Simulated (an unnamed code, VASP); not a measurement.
Two plane-wave programs on Sr

File INCAR:

```
PREC = Accurate
ENCUT = 600
EDIFF = 1E-6
ISMEAR = 0
SIGMA = 0.1
LREAL = F
LASPH = T
NELM = 100
ALGO = Fast
ISIF = 3
LWAVE = F
LCHARG = F
GGA = PE
IBRION = 2
NSW = 80
EDIFFG = -0.01
```

The input KPOINTS:

```
Automatic mesh
0
Gamma
  14 14 14
```

The input POSCAR:

```
Sr
1.0
   -2.1017346755      2.1013626859      2.9618659519
    2.1017346755     -2.1013626859      2.9618659519
    2.1017346755      2.1013626859     -2.9618659519
Sr
1
Direct
    0.5000000000      0.5000000000      0.0000000000
```

Input for the unnamed code:

```yaml
crystal:
  lattice:
    - [-2.1017346755, 2.1013626859, 2.9618659519]
    - [2.1017346755, -2.1013626859, 2.9618659519]
    - [2.1017346755, 2.1013626859, -2.9618659519]
  atoms:
    - { symbol: Sr, position: [0.5, 0.5, 0.0] }
basis:
  ecutwfc: 420
kpoints:
  mp_grid: { grid: [14, 14, 14] }
hamiltonian:
  xc: pbe
scf:
  occupations: { method: gaussian, width: 0.1 }
output:
  forces: true
  stress: true
  eigenvalues: true
relax:
  adjacent_minimum: "off"
  f_tol: 0.01
  max_steps: 60
  cell: { stress_tol: 0.1 }
```

Alike in both runs: task relaxation of cell and atoms; functional PBE; k mesh 14 × 14 × 14; occupations gaussian, width 0.1 eV; no spin polarisation.

```csv
,VASP,unnamed code
version,VASP 6.6.1,unnamed code
potentials or method,"VASP PAW PBE potentials, release 64 (Sr_sv)","scalar-relativistic, plane waves, PAW"
plane-wave cutoff (eV),600,420
valence electrons in the cell,10,10
```

```csv
,VASP,unnamed code,unnamed code less VASP
"gap on the k mesh at the Fermi level, each at its own relaxed structure (eV)",none,none,-
relaxed volume (Å³/atom),54.96,54.69,-0.271
relaxed length of the cell vector where the two differ most in proportion (Å),4.265,4.259,-0.0066
```

A gap of «none» marks a metal or a gap that the smearing closes.

Cost of the runs:

- unnamed code: 51 s of wall time on 1 thread (processor not recorded), started by `dft run input.yaml --threads 1 --pin off --max-ram 1331MiB --backend cpu --events-out ev --progress --plain --runs-dir out`.

Each run was timed once on a shared host, so it is rough. The unnamed code's time covers its whole relaxation, of 4 steps. The unnamed code was a development build.
